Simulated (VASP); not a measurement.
Set up this calculation in VASP 6.6.1, as the native input.

| Item | Value |
| --- | --- |
| Task | single point |
| Functional | PBE |
| Potentials or basis | VASP PAW PBE potentials, release 64 (Ru_pv) |
| Cutoff | 500 eV |
| k mesh | 16 × 16 × 9 |
| Occupations | methfessel-paxton, width 0.1 eV |
| Spin | no spin polarisation |
| Dipole correction | no |
| Further INCAR settings | ALGO = Normal; EDIFF = 1e-06; NBANDS = 21 |

The structure of Ru lies in POSCAR:

```
Ru
1.0
    2.7226714904      0.0000000290      0.0000000000
   -1.3613357703      2.3579026623      0.0000000000
    0.0000000000      0.0000000000      4.2870064069
Ru
2
Direct
    0.3333333333      0.6666666667      0.2500000000
    0.6666666667      0.3333333333      0.7500000000
```

One way to write it, as run:

INCAR

```
SYSTEM = Ru
ALGO = Normal
EDIFF = 1E-6
ENCUT = 500
GGA = PE
GGA_COMPAT = .False.
ISIF = 2
ISMEAR = 1
LASPH = .True.
LCHARG = .True.
LELF = .True.
LREAL = .False.
LVHAR = .True.
LWAVE = .False.
NBANDS = 21
NELM = 120
PREC = Accurate
SIGMA = 0.1
```

KPOINTS

```
k-points
0
Gamma
  16 16 9
  0 0 0
```

Potentials or basis: VASP PAW PBE potentials, release 64 (Ru_pv).

Launch:

```console
$ cat potpaw_PBE.64/Ru_pv/POTCAR > POTCAR
$ mpirun -np 1 vasp_std > vasp.out
```

Results of the run:

- Pressure: 0.0 GPa
- Band gap on the k mesh: zero (bands 14 and 15 overlap by 3.08 eV)

Wall time 63 s on 1 thread of Oxide Virtual Turin-like Processor (shared host), peak memory 0.15 GiB.
